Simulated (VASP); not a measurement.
A run of VASP 6.6.1 is set up as follows.

File POSCAR:

```
MgSe
1.0
    4.5029132777      0.0000000000      0.0000000000
   -2.2514566388      3.8996372895      0.0000000000
    0.0000000000      0.0000000000      5.7265736468
Mg Se
2 2
Direct
    0.3333333333      0.6666666667      0.2500000000
    0.6666666667      0.3333333333      0.7500000000
    0.6666666667      0.3333333333      0.2500000000
    0.3333333333      0.6666666667      0.7500000000
```

Contents of INCAR.step1:

```
SYSTEM = MgSe
PREC     = Accurate       ! precision mode
ENCUT    = 520            ! plane-wave cutoff, eV
EDIFF    = 1E-5           ! SCF threshold, eV
ISMEAR   = 0              ! smearing method
SIGMA    = 0.01           ! smearing width, eV
LREAL    = .FALSE.        ! projectors in reciprocal space
LASPH    = .TRUE.         ! aspherical terms in the spheres
NELM     = 120            ! most SCF steps
ALGO     = Normal         ! electronic algorithm
ISIF     = 2              ! what is computed and relaxed
LWAVE    = .TRUE.         ! write WAVECAR
LCHARG   = .FALSE.        ! write CHGCAR
NBANDS   = 16             ! bands
GGA      = PE             ! functional
GGA_COMPAT= .FALSE.
```

File INCAR.step2:

```
SYSTEM = MgSe
PREC     = Accurate       ! precision mode
ENCUT    = 520            ! plane-wave cutoff, eV
EDIFF    = 1E-6           ! SCF threshold, eV
ISMEAR   = 0              ! smearing method
SIGMA    = 0.01           ! smearing width, eV
LREAL    = .FALSE.        ! projectors in reciprocal space
LASPH    = .TRUE.         ! aspherical terms in the spheres
NELM     = 120            ! most SCF steps
ALGO     = Normal         ! electronic algorithm
ISIF     = 2              ! what is computed and relaxed
LWAVE    = .FALSE.        ! write WAVECAR
LCHARG   = .FALSE.        ! write CHGCAR
GGA      = PE             ! functional
LHFCALC  = .TRUE.         ! exact exchange
HFSCREEN = 0.2079         ! screening, 1/A
PRECFOCK = Normal       
NBANDS   = 16             ! bands
ISTART   = 1            
GGA_COMPAT= .FALSE.
```

The input KPOINTS:

```
regular mesh
0
G
  6 6 4
  0 0 0
```

Potentials or basis: VASP PAW PBE potentials, release 64 (Mg, Se).

Launch:

```bash
$ cat potpaw_PBE.64/Mg/POTCAR potpaw_PBE.64/Se/POTCAR > POTCAR
$ cp INCAR.step1 INCAR
$ mpirun -np 1 vasp_std > vasp.out
$ cp INCAR.step2 INCAR
$ mpirun -np 1 vasp_std > vasp.out
```

(1) What does it give for the band gap on the k mesh?

(2) Estimate the pressure.

## Answers

(1) 2.77 eV.

(2) -1.2 GPa.

Caveat: the cell differs from its parent crystal (uniaxial z strain +2.3%); the PAW data sets were made with another functional, which shifts forces and pressure a little.

Timing: the HSE06 single point behind this (4 atoms in its input) took 2.3 h of wall time on one MPI rank of Intel Xeon 8259CL. The host was shared, so the time is rough.
